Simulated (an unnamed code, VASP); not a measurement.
## One calculation of HfH2, two programs

```
Hf H
1.0
    -1.74478    1.74478    2.18774
     1.74478   -1.74478    2.18774
     1.74478    1.74478   -2.18774
Hf H
1 2
Direct
  0.00000 0.00000 0.00000
  0.75000 0.25000 0.50000
  0.25000 0.75000 0.50000
```

Change from the starting cell: volume scaled by 1.01.

Alike in both runs: task single point; functional LDA; k mesh 12 × 12 × 12; occupations fermi-dirac, width 0.03 eV; no spin polarisation.

|  | VASP | unnamed code |
| --- | --- | --- |
| version | VASP 6.6.1 | unnamed code |
| potentials or method | VASP PAW LDA potentials, release 64 (Hf_pv, H), cutoff 520 eV | all-electron LAPW, scalar-relativistic |

The unnamed code gave:

| Property | Result |
| --- | --- |
| pressure (GPa) | -9.6 |
| traceless stress, the component that is largest in VASP (GPa) | -0.60 |

Task: What did VASP give for the same quantities?

Result: Pressure (GPa): -9.8; traceless stress, the component that is largest in VASP (GPa): -0.58.

LDA's correlation is that of Perdew and Zunger in VASP and of Perdew and Wang (1992) in the unnamed code. The unnamed code ran all-electron here, and VASP with PAW potentials.

Spin-orbit coupling is off throughout.

Run times:

|  | VASP | unnamed code |
| --- | --- | --- |
| wall time | not given | 39 s |
| run on | 1 core | 1 thread |
| processor | Intel Xeon Platinum 8488C (Sapphire Rapids) | Arm Neoverse V2 |
| launch command | `mpirun -np 1 vasp_std > vasp.out` | `dft run input.yaml --threads 1 --pin off --max-ram 4096MiB --backend cpu --events-out ev --progress --plain --runs-dir out` |

Each run was timed once on a host shared with other jobs, which can slow it. A run may also have computed things that aren't shown. The unnamed code was a development build. These times show the scale of the cost.
